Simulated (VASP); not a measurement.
# Si10Ni in VASP: single point with PBEsol

Aim: the single point of Si10Ni with PBEsol.

Everything below comes from runs of VASP 6.6.1. Logs are shortened: lines on timing, memory, paths and dates and some standing lists are left out, and cuts for length are marked.

## Step 1: The cell of the first run

The cell holds a slab with vacuum, 11 atoms: a = 3.825 Å, b = 3.825 Å, c = 32.445 Å, α = 90.00°, β = 90.00°, γ = 120.00°.

## Step 2: Single point, PBEsol, collinear spin, ferromagnetic start

File INCAR:

```
SYSTEM = Si10Ni
ALGO = Normal
DIPOL = 0.5 0.5 0.493
EDIFF = 1E-6
ENCUT = 520
GGA = PS
IDIPOL = 3
ISIF = 2
ISMEAR = 0
ISPIN = 2
KPAR = 4
LASPH = .True.
LCHARG = .False.
LDIPOL = .True.
LMAXMIX = 4
LORBIT = 11
LREAL = .False.
LWAVE = .False.
MAGMOM = 0 0 0 0 0 0 0 0 0 0 2
NBANDS = 40
NELM = 150
PREC = Accurate
SIGMA = 0.05
```

File KPOINTS:

```
k-points
0
Gamma
  9 9 1
  0 0 0
```

File POSCAR:

```
Si10Ni
1.0
    3.8248883530      0.0000000000      0.0000000000
   -1.9124441765      3.3124504803      0.0000000000
    0.0000000000      0.0000000000     32.4454326342
Si Ni
10 1
Direct
    0.3333333333      0.6666666667      0.2619783221
    0.6666666667      0.3333333333      0.2865374289
    0.6666666667      0.3333333333      0.3594388948
    0.3333333333      0.6666666667      0.3839980016
    0.3333333333      0.6666666667      0.4568994675
    0.6666766206      0.3333233794      0.4815410915
    0.6655053004      0.3344946996      0.5545615188
    0.3320793809      0.6679206191      0.5791002243
    0.3529267303      0.6470732697      0.6505002060
    0.6729998507      0.3270001493      0.6916447028
    0.3333406174     -0.3333406174      0.7150060186
```

Potentials or basis: VASP PAW PBE potentials, release 64 (Si, Ni).

Started as:

```
$ cat potpaw_PBE.64/Si/POTCAR potpaw_PBE.64/Ni/POTCAR > POTCAR
$ mpirun -np 4 vasp_std > vasp.out
```

OUTCAR:

```text
SYSTEM = Si10Ni
   EDIFF = 1E-6
   ENCUT = 520
   GGA = PS
   ISIF = 2
   ISMEAR = 0
   ISPIN = 2
   LASPH = .True.
   LORBIT = 11
   LREAL = .False.
   NELM = 150
   PREC = Accurate

 ion  position               nearest neighbor table
   1  0.333  0.667  0.262-   2 2.35   2 2.35   2 2.35
   2  0.667  0.333  0.287-   1 2.35   1 2.35   1 2.35   3 2.37
   3  0.667  0.333  0.359-   4 2.35   4 2.35   4 2.35   2 2.37
   4  0.333  0.667  0.384-   3 2.35   3 2.35   3 2.35   5 2.37
   5  0.333  0.667  0.457-   6 2.35   6 2.35   6 2.35   4 2.37
   6  0.667  0.333  0.482-   5 2.35   5 2.35   5 2.35   7 2.37
   7  0.666  0.334  0.555-   8 2.35   8 2.35   8 2.35   6 2.37
   8  0.332  0.668  0.579-   9 2.32   7 2.35   7 2.35   7 2.35
   9  0.353  0.647  0.651-  11 2.10   8 2.32  10 2.51  10 2.62  10 2.62
  10  0.673  0.327  0.692-  11 2.32  11 2.32  11 2.37   9 2.51   9 2.62   9 2.62
  11  0.333  0.667  0.715-   9 2.10  10 2.32  10 2.32  10 2.37

  LATTYP: Found a hexagonal cell.
 ALAT       =     3.8248883530
 C/A-ratio  =     8.4827136480

  Lattice vectors:

 A1 = (   3.8248883530,   0.0000000000,   0.0000000000)
 A2 = (  -1.9124441765,   3.3124504803,   0.0000000000)
 A3 = (   0.0000000000,   0.0000000000,  32.4454326342)

Analysis of symmetry for initial positions (statically):
=====================================================================
 Subroutine PRICEL returns:
 Original cell was already a primitive cell.

 Routine SETGRP: Setting up the symmetry group for a
 hexagonal supercell.

 Subroutine GETGRP returns: Found  2 space group operations
 (whereof  2 operations were pure point group operations)
 out of a pool of 24 trial point group operations.

The static configuration has the point symmetry C_1h.

Analysis of symmetry for dynamics (positions and initial velocities):
=====================================================================
 Subroutine PRICEL returns:
 Original cell was already a primitive cell.

 Routine SETGRP: Setting up the symmetry group for a
 hexagonal supercell.

 Subroutine GETGRP returns: Found  2 space group operations
 (whereof  2 operations were pure point group operations)
 out of a pool of 24 trial point group operations.

The dynamic configuration has the point symmetry C_1h.

Analysis of structural, dynamic, and magnetic symmetry:
=====================================================================
 Subroutine PRICEL returns:
 Original cell was already a primitive cell.

 Routine SETGRP: Setting up the symmetry group for a
 hexagonal supercell.

 Subroutine GETGRP returns: Found  2 space group operations
 (whereof  2 operations were pure point group operations)
 out of a pool of 24 trial point group operations.

The overall configuration has the point symmetry C_1h.

 Subroutine INISYM returns: Found  2 space group operations
 (whereof  2 operations are pure point group operations),
 and found     1 'primitive' translations

----------------------------------------------------------------------------------------

                                     Primitive cell

  volume of cell :     411.0756

  direct lattice vectors                    reciprocal lattice vectors
     3.824888353  0.000000000  0.000000000     0.261445540  0.150945653  0.000000000
    -1.912444176  3.312450480  0.000000000     0.000000000  0.301891306  0.000000000
     0.000000000  0.000000000 32.445432634     0.000000000  0.000000000  0.030820979

  length of vectors
     3.824888353  3.824888353 32.445432634     0.301891306  0.301891306  0.030820979

  position of ions in fractional coordinates (direct lattice)
     0.333333333  0.666666667  0.261978322
     0.666666667  0.333333333  0.286537429
     0.666666667  0.333333333  0.359438895
     0.333333333  0.666666667  0.383998002
     0.333333333  0.666666667  0.456899468
     0.666676621  0.333323379  0.481541091
     0.665505300  0.334494700  0.554561519
     0.332079381  0.667920619  0.579100224
     0.352926730  0.647073270  0.650500206
     0.672999851  0.327000149  0.691644703
     0.333340617  0.666659383  0.715006019

  ion indices of the primitive-cell ions
   primitive index   ion index
                 1           1
                 2           2
                 3           3
                 4           4
[... 81 lines left out ...]
   NSW    =      0    number of steps for IOM
   IBRION =     -1    ionic relax: 0-MD 1-quasi-New 2-CG
   NFREE  =      0    steps in history (QN), initial steepest desc. (CG)
   ISIF   =      2    stress and relaxation
   ISYM   =      2    0-nonsym 1-usesym 2-fastsym
   POTIM  = 0.5000    time-step for ionic-motion
   TEBEG  =    0.0;   TEEND  =   0.0 temperature during run
   PSTRESS=    0.0 pullay stress
   NELECT =      50.0000    total number of electrons
   NUPDOWN=      -1.0000    fix difference up-down
   EMIN   =  10.00;   EMAX   =-10.00  energy-range for DOS
   EFERMI =   0.00;   METHOD = LEGACY
   ISMEAR =     0;   SIGMA  =   0.05  broadening in eV -4-tet -1-fermi 0-gaus
   EFERMI_NEDOS =   21; number of points for ismear=-14 and -15
   IALGO  =     38    algorithm
   IMIX   =      4    mixing-type and parameters
     AMIX     =   0.40;   BMIX     =  1.00
     AMIX_MAG =   1.60;   BMIX_MAG =  1.00
  volume/ion in A,a.u.               =      37.37       252.19
  Fermi-wavevector in a.u.,A,eV,Ry     =   0.811131  1.532815  8.951726  0.657933
  Thomas-Fermi vector in A             =   1.920434
   LORBIT       =     11    0 simple, 1 ext, 2 COOP (PROOUT), +10 PAW based schemes
   GGA     = PS    functional components
   LHFCALC =     F    Hartree Fock is set to
   AEXX    =    0.0000 exact exchange contribution
   IVDW    =     0    specifies the selected vdW correction
   LEPSILON=     F    determine dielectric tensor
   LRPA    =     F    only Hartree local field effects (RPA)
 spin polarized calculation
 Gauss-broadening in eV      SIGMA  =   0.05
  energy-cutoff  :      520.00
  volume of cell :      411.08
 maximum number of plane-waves:     11169
   NGX = 15   NGY = 15   NGZ =121

 dipolmoment           0.000000      0.000000      0.000894 electrons x Angstroem

 number of electron      49.9999998 magnetization       1.1214087

 dipolmoment           0.000000      0.000000     -0.003975 electrons x Angstroem

 Free energy of the ion-electron system (eV)
  ---------------------------------------------------
  ext. energy  EPLUGINS =         0.00000000
  ---------------------------------------------------
  free energy    TOTEN  =       -60.53484603 eV

  energy without entropy =      -60.53029981  energy(sigma->0) =      -60.53257292

 E-fermi :   0.8580     XC(G=0):  -5.4900

 val. band max:        0.8568676123   @ k =  -0.4444   0.4444   0.0000
 cond. band min:       0.8678239234   @ k =  -0.4444   0.4444   0.0000
 fundamental gap:      0.0109563112
 Fermi energy:         0.8579749689

 spin component 1

 k-point     1 :       0.0000    0.0000    0.0000
  band No.  band energies     occupation
      1     -11.2265      1.00000
      2     -10.8480      1.00000
      3     -10.2970      1.00000
      4      -9.7631      1.00000
      5      -9.2610      1.00000
      6      -6.2232      1.00000
[... 949 lines left out ...]
     36       4.9346      0.00000
     37       5.2619      0.00000

 [... further k-points ...]

 spin component 2

 k-point     1 :       0.0000    0.0000    0.0000
  band No.  band energies     occupation
      1     -11.1911      1.00000
      2     -10.7677      1.00000
      3     -10.2083      1.00000
      4      -9.6831      1.00000
      5      -9.1659      1.00000
      6      -6.1773      1.00000
[... 949 lines left out ...]
     36       5.0708      0.00000
     37       5.3608      0.00000

 [... further k-points ...]

 [bands above 37 left out]

------------------------ aborting loop because EDIFF is reached ----------------------------------------

 vacuum level on the upper side and lower side of the slab       (xc-potential included)         0.001         0.084

  FORCE on cell =-STRESS in cart. coord.  units (eV):
  Direction    XX          YY          ZZ          XY          YZ          ZX
  --------------------------------------------------------------------------------------
  -------------------------------------------------------------------------------------
  Total       -3.8824132     -3.9483949      0.2511126     -0.0571419      0.0032556     -0.0056392
  in kB      -15.1318005    -15.3889661      0.9787177     -0.2227119      0.0126890     -0.0219787
  external PRESSURE =      -9.8473496 kB  Pullay stress =       0.0000000 kB

 VOLUME and BASIS-vectors are now :
 -----------------------------------------------------------------------------
  energy-cutoff  :      520.00
  volume of cell :      411.08
      direct lattice vectors                 reciprocal lattice vectors
     3.824888353  0.000000000  0.000000000     0.261445540  0.150945653  0.000000000
    -1.912444176  3.312450480  0.000000000     0.000000000  0.301891306  0.000000000
     0.000000000  0.000000000 32.445432634     0.000000000  0.000000000  0.030820979

 POSITION                                       TOTAL-FORCE (eV/Angst)
 -----------------------------------------------------------------------------------
     -0.00000      2.20830      8.50000         0.000081     -0.000046      0.395198
      1.91244      1.10415      9.29683        -0.000357      0.000206     -0.539696
      1.91244      1.10415     11.66215        -0.000391      0.000226      0.162604
     -0.00000      2.20830     12.45898         0.000066     -0.000038     -0.043231
     -0.00000      2.20830     14.82430         0.002421     -0.001398      0.014535
      1.91250      1.10412     15.62381        -0.000431      0.000249      0.002325
      1.90578      1.10800     17.99299         0.000308     -0.000178     -0.001713
     -0.00719      2.21245     18.78916        -0.001459      0.000842      0.000046
      0.11241      2.14340     21.10576        -0.000111      0.000064     -0.052061
      1.94878      1.08317     22.44071         0.001508     -0.000871     -0.017045
      0.00004      2.20828     23.19868        -0.001634      0.000944      0.079038
 -----------------------------------------------------------------------------------
    total drift:                                0.000026     -0.000015      0.000360

  FREE ENERGIE OF THE ION-ELECTRON SYSTEM (eV)
  ---------------------------------------------------
  free  energy   TOTEN  =       -60.5348460270 eV

  energy  without entropy=      -60.5302998069  energy(sigma->0) =      -60.53257292

 vacuum level on the upper side and lower side of the slab         5.554         5.584

 total charge

# of ion       s       p       d       tot
------------------------------------------
    1        0.792   0.855   0.000   1.647
    2        0.756   0.924   0.000   1.679
    3        0.759   0.926   0.000   1.685
    4        0.754   0.934   0.000   1.689
    5        0.754   0.934   0.000   1.687
    6        0.753   0.935   0.000   1.688
    7        0.757   0.928   0.000   1.685
    8        0.754   0.933   0.000   1.687
    9        0.777   0.831   0.000   1.609
   10        0.776   0.816   0.000   1.592
   11        0.463   0.402   8.530   9.395
--------------------------------------------------
tot          8.095   9.419   8.530  26.043

 magnetization (x)

# of ion       s       p       d       tot
------------------------------------------
    1        0.038   0.185   0.000   0.223
    2        0.003   0.018   0.000   0.021
    3        0.010   0.042   0.000   0.052
    4        0.003   0.014   0.000   0.017
    5        0.002   0.010   0.000   0.012
    6        0.001   0.004   0.000   0.006
    7        0.001   0.005   0.000   0.006
    8        0.000   0.001   0.000   0.001
    9        0.001   0.013   0.000   0.015
   10        0.001   0.006   0.000   0.007
   11        0.000   0.004   0.083   0.087
--------------------------------------------------
tot          0.062   0.302   0.083   0.448
```

It took 7.9 min on 4 MPI ranks of Oxide Virtual Turin-like, shared host; peak memory 1 GiB.

Results:

```
Free energy                                           : -60.5348 eV
Largest force                                         : 0.540 eV/Å
Net moment                                            : 1.12 μB per cell
Site moments                                          : Si +0.22, +0.02, +0.05, +0.01, +0.00 (each value once); Ni +0.09 μB
Valence electrons inside the program's atomic spheres : Si 1.65, 1.68, 1.69, 1.61, 1.59 (each value once); Ni 9.39
```

Forces in eV/Å, atoms in the order of the input:
```
Si   0.000  0.000  0.395
Si   0.000  0.000 -0.540
Si   0.000  0.000  0.163
Si   0.000  0.000 -0.043
Si   0.002 -0.001  0.015
Si   0.000  0.000  0.002
Si   0.000  0.000 -0.002
Si  -0.001  0.001  0.000
Si   0.000  0.000 -0.052
Si   0.002 -0.001 -0.017
Ni  -0.002  0.001  0.079
```

Levels at points of the mesh, in eV from the Fermi level:
Spin up:
```
           k point  band 23  band 24  band 25  band 26  band 27  band 28  band 29  band 30
(0.00, 0.00, 0.00)    -0.09    -0.08     1.09     1.18     1.29     1.61     2.14     2.22
```
Spin down:
| k point | band 20 | band 21 | band 22 | band 23 | band 24 | band 25 | band 26 | band 27 | band 28 | band 29 |
| --- | --- | --- | --- | --- | --- | --- | --- | --- | --- | --- |
| (0.00, 0.00, 0.00) | -0.49 | -0.48 | 0.02 | 0.02 | 0.48 | 1.15 | 1.24 | 1.35 | 1.71 | 2.23 |

Caveat: the PAW data sets were made with another functional, which shifts forces and pressure a little.
